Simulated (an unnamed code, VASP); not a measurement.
**Two plane-wave programs on CdS**

POSCAR

```
CdS
1.0
    0.0000000000      2.9683178717      2.9683178717
    2.9683178717      0.0000000000      2.9683178717
    2.9683178717      2.9683178717      0.0000000000
Cd S
1 1
Direct
    0.0000000000      0.0000000000      0.0000000000
    0.2500000000      0.2500000000      0.2500000000
```

File INCAR.step1:

```
ALGO = Normal
EDIFF = 1E-5
ENCUT = 700
GGA = PE
GGA_COMPAT = False
ISMEAR = 0
LASPH = True
LCHARG = False
LREAL = False
LWAVE = True
NBANDS = 20
NELM = 120
PREC = Accurate
SIGMA = 0.01
```

INCAR.step2

```
ALGO = Normal
EDIFF = 1E-6
ENCUT = 700
GGA_COMPAT = False
ISIF = 2
ISMEAR = 0
ISTART = 1
LASPH = True
LCHARG = False
LMIXTAU = True
LREAL = False
LWAVE = False
METAGGA = R2SCAN
NBANDS = 20
NELM = 120
PREC = Accurate
SIGMA = 0.01
```

File KPOINTS:

```
k-points
0
Gamma
  6 6 6
```

Input for the unnamed code:

```yaml
crystal:
  lattice:
    - [0.0, 2.9683178717, 2.9683178717]
    - [2.9683178717, 0.0, 2.9683178717]
    - [2.9683178717, 2.9683178717, 0.0]
  atoms:
    - { symbol: Cd, position: [0.0, 0.0, 0.0] }
    - { symbol: S, position: [0.25, 0.25, 0.25] }
kpoints:
  mp_grid: { grid: [6, 6, 6] }
hamiltonian:
  xc: r2scan
scf:
  occupations: { method: fixed }
  n_extra_bands: 4
output:
  forces: true
  stress: true
  eigenvalues: true
```

Alike in both runs: task single point; functional r2SCAN; k mesh 6 × 6 × 6; no spin polarisation.

|  | VASP | unnamed code |
| --- | --- | --- |
| version | VASP 6.6.1 | unnamed code |
| potentials or method | VASP PAW PBE potentials, release 64 (Cd_sv_GW, S) | plane waves, PAW |
| plane-wave cutoff (eV) | 700 | 500 |
| occupations | gaussian, width 0.01 eV | fixed |
| valence electrons in the cell | 26 | 26 |

```tsv
	VASP	unnamed code	unnamed code less VASP
gap on the k mesh at the Fermi level (eV)	1.47	1.47	-0.001
pressure (GPa)	-1.8	-1.7	+0.09
```

VASP's potentials were made for PBE, not for r2SCAN.

Time and hardware:

|  | unnamed code | VASP |
| --- | --- | --- |
| wall time | 1.9 s | not given |
| run on | 2 threads | 1 core |
| processor | Arm Neoverse V2 | Intel Xeon Platinum 8375C (Ice Lake) |
| launch command | `dft run input.yaml --threads 2 --pin off --max-ram 2764MiB --backend cpu --events-out ev --progress --plain --runs-dir out` | `mpirun -np 1 vasp_std > vasp.out` |

Each time is that of a single run on a shared host, so it is rough. A time includes anything else that the run computed. The unnamed code was a development build.
